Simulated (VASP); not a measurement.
# W5CO in VASP: single point with PBE

Aim: the single point of W5CO with PBE.

All numbers are computed with VASP 6.6.1; they aren't measurements. Logs are shortened: lines on timing, memory, paths and dates and some standing lists are left out, and cuts for length are marked.

### 1 The cell of the first run

The cell holds a slab with vacuum, 7 atoms: a = 3.154 Å, b = 3.154 Å, c = 26.459 Å, α = 90.00°, β = 90.00°, γ = 90.00°.

### 2 Single point, PBE

Contents of INCAR:

```
ALGO = Normal
DIPOL = 0.5 0.5 0.502
EDIFF = 1E-6
ENCUT = 520
GGA = PE
GGA_COMPAT = F
IDIPOL = 3
ISIF = 2
ISMEAR = 0
LASPH = T
LCHARG = F
LDIPOL = T
LREAL = F
LWAVE = F
NBANDS = 49
NELM = 120
NELMDL = -8
PREC = Accurate
SIGMA = 0.1
```

Contents of KPOINTS:

```
k-points
0
Gamma
  9 9 1
```

Contents of POSCAR:

```
W5CO
1.0
    3.1543602814      0.0000000000      0.0000000000
    0.0000000000      3.1543602814      0.0000000000
    0.0000000000      0.0000000000     26.4587205627
W C O
5 1 1
Direct
    0.5000000000      0.5000000000      0.3212551408
    0.0000000000      0.0000000000      0.3808642265
    0.5000000000      0.5000000000      0.4399595166
    0.0000000000      0.0000000000      0.5011039059
    0.5000000000      0.5000000000      0.5571859228
    0.5000000000      0.5000000000      0.6342447062
    0.5000000000      0.5000000000      0.6778041171
```

Potentials or basis: VASP PAW PBE potentials, release 64 (W_sv, C, O).

Started as:

```sh
$ cat potpaw_PBE.64/W_sv/POTCAR potpaw_PBE.64/C/POTCAR potpaw_PBE.64/O/POTCAR > POTCAR
$ mpirun -np 1 vasp_std > vasp.out
```

OUTCAR:

```text
EDIFF = 1E-6
   ENCUT = 520
   GGA = PE
   ISIF = 2
   ISMEAR = 0
   LASPH = T
   LREAL = F
   NELM = 120
   NELMDL = -8
   PREC = Accurate

 ion  position               nearest neighbor table
   1  0.500  0.500  0.321-   2 2.73   2 2.73   2 2.73   2 2.73   3 3.14
   2  0.000  0.000  0.381-   3 2.72   3 2.72   3 2.72   3 2.72   1 2.73   1 2.73   1 2.73   1 2.73
                             4 3.18
   3  0.500  0.500  0.440-   2 2.72   2 2.72   2 2.72   2 2.72   4 2.76   4 2.76   4 2.76   4 2.76
                             5 3.10   1 3.14
   4  0.000  0.000  0.501-   5 2.68   5 2.68   5 2.68   5 2.68   3 2.76   3 2.76   3 2.76   3 2.76
                             2 3.18
   5  0.500  0.500  0.557-   6 2.04   4 2.68   4 2.68   4 2.68   4 2.68   3 3.10
   6  0.500  0.500  0.634-   7 1.15   5 2.04
   7  0.500  0.500  0.678-   6 1.15

  LATTYP: Found a simple tetragonal cell.
 ALAT       =     3.1543602814
 C/A-ratio  =     8.3879830464

  Lattice vectors:

 A1 = (   3.1543602814,   0.0000000000,   0.0000000000)
 A2 = (   0.0000000000,   3.1543602814,   0.0000000000)
 A3 = (   0.0000000000,   0.0000000000,  26.4587205627)

Analysis of symmetry for initial positions (statically):
=====================================================================
 Subroutine PRICEL returns:
 Original cell was already a primitive cell.

 Routine SETGRP: Setting up the symmetry group for a
 simple tetragonal supercell.

 Subroutine GETGRP returns: Found  8 space group operations
 (whereof  8 operations were pure point group operations)
 out of a pool of 16 trial point group operations.

The static configuration has the point symmetry C_4v.

Analysis of symmetry for dynamics (positions and initial velocities):
=====================================================================
 Subroutine PRICEL returns:
 Original cell was already a primitive cell.

 Routine SETGRP: Setting up the symmetry group for a
 simple tetragonal supercell.

 Subroutine GETGRP returns: Found  8 space group operations
 (whereof  8 operations were pure point group operations)
 out of a pool of 16 trial point group operations.

The dynamic configuration has the point symmetry C_4v.

 Subroutine INISYM returns: Found  8 space group operations
 (whereof  8 operations are pure point group operations),
 and found     1 'primitive' translations

----------------------------------------------------------------------------------------

[... 104 lines left out ...]
   NUPDOWN=      -1.0000    fix difference up-down
   EMIN   =  10.00;   EMAX   =-10.00  energy-range for DOS
   EFERMI =   0.00;   METHOD = LEGACY
   ISMEAR =     0;   SIGMA  =   0.10  broadening in eV -4-tet -1-fermi 0-gaus
   EFERMI_NEDOS =   21; number of points for ismear=-14 and -15
   IALGO  =     38    algorithm
   IMIX   =      4    mixing-type and parameters
     AMIX     =   0.40;   BMIX     =  1.00
     AMIX_MAG =   1.60;   BMIX_MAG =  1.00
  volume/ion in A,a.u.               =      37.61       253.80
  Fermi-wavevector in a.u.,A,eV,Ry     =   1.100629  2.079888 16.481887  1.211385
  Thomas-Fermi vector in A             =   2.237043
   LORBIT       =      0    0 simple, 1 ext, 2 COOP (PROOUT), +10 PAW based schemes
   GGA     = PE    functional components
   LHFCALC =     F    Hartree Fock is set to
   AEXX    =    0.0000 exact exchange contribution
   IVDW    =     0    specifies the selected vdW correction
   LEPSILON=     F    determine dielectric tensor
   LRPA    =     F    only Hartree local field effects (RPA)
 non-spin polarized calculation
 Gauss-broadening in eV      SIGMA  =   0.10
  energy-cutoff  :      520.00
  volume of cell :      263.26
 maximum number of plane-waves:      7152
 NGX is ok and might be reduce to    24

 dipolmoment           0.000000      0.000000     -0.003754 electrons x Angstroem

 number of electron      79.9999999 magnetization

 dipolmoment           0.000000      0.000000      0.121205 electrons x Angstroem

 Free energy of the ion-electron system (eV)
  ---------------------------------------------------
  ext. energy  EPLUGINS =         0.00000000
  ---------------------------------------------------
  free energy    TOTEN  =       -76.23974694 eV

  energy without entropy =      -76.20497815  energy(sigma->0) =      -76.22236255

 E-fermi :   0.2882     XC(G=0):  -5.7283

 val. band max:        0.2825243673   @ k =   0.0000   0.0000   0.0000
 cond. band min:       0.3121804577   @ k =   0.4444   0.3333   0.0000
 fundamental gap:      0.0296560904
 Fermi energy:         0.2881746612

 k-point     1 :       0.0000    0.0000    0.0000
  band No.  band energies     occupation
      1     -73.7500      2.00000
      2     -73.7085      2.00000
      3     -73.4897      2.00000
      4     -73.3307      2.00000
      5     -73.1493      2.00000
      6     -38.1758      2.00000
[... 769 lines left out ...]
     48       3.7766      0.00000
     49       3.9709      0.00000

------------------------ aborting loop because EDIFF is reached ----------------------------------------

 vacuum level on the upper side and lower side of the slab       (xc-potential included)         1.071        -1.085

  FORCE on cell =-STRESS in cart. coord.  units (eV):
  Direction    XX          YY          ZZ          XY          YZ          ZX
  --------------------------------------------------------------------------------------
  -------------------------------------------------------------------------------------
  Total       -2.9336706     -2.9336706      3.0420380      0.0000000      0.0000000      0.0000000
  in kB      -17.8537930    -17.8537930     18.5132976      0.0000000      0.0000000      0.0000000
  external PRESSURE =      -5.7314295 kB  Pullay stress =       0.0000000 kB

 VOLUME and BASIS-vectors are now :
 -----------------------------------------------------------------------------
  energy-cutoff  :      520.00
  volume of cell :      263.26
      direct lattice vectors                 reciprocal lattice vectors
     3.154360281  0.000000000  0.000000000     0.317021491  0.000000000  0.000000000
     0.000000000  3.154360281  0.000000000     0.000000000  0.317021491  0.000000000
     0.000000000  0.000000000 26.458720563     0.000000000  0.000000000  0.037794722

 POSITION                                       TOTAL-FORCE (eV/Angst)
 -----------------------------------------------------------------------------------
      1.57718      1.57718      8.50000        -0.000000      0.000000      0.982118
      0.00000      0.00000     10.07718        -0.000000      0.000000     -1.585544
      1.57718      1.57718     11.64077        -0.000000     -0.000000      0.007598
      0.00000      0.00000     13.25857         0.000000      0.000000      0.018117
      1.57718      1.57718     14.74243        -0.000000     -0.000000      0.262959
      1.57718      1.57718     16.78130        -0.000000      0.000000     -0.799134
      1.57718      1.57718     17.93383        -0.000000      0.000000      1.113886
 -----------------------------------------------------------------------------------
    total drift:                                0.000000     -0.000000     -0.000404

  FREE ENERGIE OF THE ION-ELECTRON SYSTEM (eV)
  ---------------------------------------------------
  free  energy   TOTEN  =       -76.2397469445 eV

  energy  without entropy=      -76.2049781503  energy(sigma->0) =      -76.22236255

 vacuum level on the upper side and lower side of the slab         6.609         4.414
```

OSZICAR:

```text
N       E                     dE             d eps       ncg     rms          rms(c)
DAV:   1     0.942962178974E+03    0.94296E+03   -0.49090E+04  1838   0.155E+03
DAV:   2    -0.333237569137E+02   -0.97629E+03   -0.95397E+03  1703   0.478E+02
DAV:   3    -0.802801710528E+02   -0.46956E+02   -0.45397E+02  1856   0.105E+02
[... 31 lines left out ...]
DAV:  35    -0.762397313962E+02   -0.12551E-04   -0.18183E-06  1220   0.433E-03    0.593E-03
DAV:  36    -0.762397379618E+02   -0.65656E-05   -0.19020E-06  1243   0.675E-03    0.253E-03
DAV:  37    -0.762397409030E+02   -0.29413E-05   -0.10886E-06  1403   0.400E-03    0.180E-03
DAV:  38    -0.762397434458E+02   -0.25428E-05   -0.32854E-07  1137   0.255E-03    0.946E-04
DAV:  39    -0.762397461147E+02   -0.26688E-05   -0.56285E-07  1220   0.272E-03    0.106E-03
DAV:  40    -0.762397469445E+02   -0.82985E-06   -0.99349E-08   904   0.144E-03
   1 F= -.76239747E+02 E0= -.76222363E+02  d E =-.347688E-01
```

stdout:

```text
POSCAR found type information on POSCAR W C O
 POSCAR found :  3 types and       7 ions
 scaLAPACK will be used
 LDA part: xc-table for (Slater+PW92), standard interpolation
 POSCAR, INCAR and KPOINTS ok, starting setup
 FFT: planning ... GRIDC
 FFT: planning ... GRID_SOFT
 FFT: planning ... GRID
 WAVECAR not read
 entering main loop
```

It took 6.6 min on 1 thread of Intel Xeon (Emerald Rapids), shared host; peak memory 0.43 GiB.

Results:

| Quantity | Value |
| --- | --- |
| Free energy | -76.2397 eV |
| Largest force | 1.586 eV/Å |
| Band gap on the k mesh | zero (bands 40 and 41 overlap by 0.85 eV) |

Forces on the atoms (eV/Å):
```
W    0.000  0.000  0.982
W    0.000  0.000 -1.586
W    0.000  0.000  0.008
W    0.000  0.000  0.018
W    0.000  0.000  0.263
C    0.000  0.000 -0.799
O    0.000  0.000  1.114
```

Caveat: spin-orbit coupling is left out, which moves the levels of the heavy elements.

The gap in the log of VASP goes by the Fermi energy; the results here count the filled bands.